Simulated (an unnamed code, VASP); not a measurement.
One calculation of VGaBr, two programs

```
V Ga Br
1.0
     4.07477    0.00000    0.00000
     0.00000    3.64840    0.00000
     0.00000    0.00000    9.09401
V Ga Br
2 2 2
Direct
  0.25000 0.25000 0.10400
  0.75000 0.75000 0.89600
  0.25000 0.75000 0.96300
  0.75000 0.25000 0.03700
  0.25000 0.75000 0.32800
  0.75000 0.25000 0.67200
```

Alike in both runs: task single point; functional PBE; k mesh 8 × 9 × 4; no spin polarisation.

|  | VASP | unnamed code |
| --- | --- | --- |
| version | VASP 6.6.1 | unnamed code |
| potentials or method | VASP PAW PBE potentials, release 64 (V_sv, Ga_d, Br) | PAW plane waves |
| plane-wave cutoff (eV) | 520 | 420 |
| occupations | fermi-dirac, width 0.1 eV | fermi-dirac |
| valence electrons in the cell | 66 | 66 |

VASP gave:

```
pressure (GPa)                                                : 21.2
traceless stress, the component that is largest in VASP (GPa) : 18.43
rms of the force components (eV/Å)                            : 2.059
```

Task: Which values does the unnamed code return?

Result: Pressure (GPa): 20.7; traceless stress, the component that is largest in VASP (GPa): 18.07; rms of the force components (eV/Å): 2.019.

Atom by atom the forces differ by 0.041 eV/Å (rms over components).
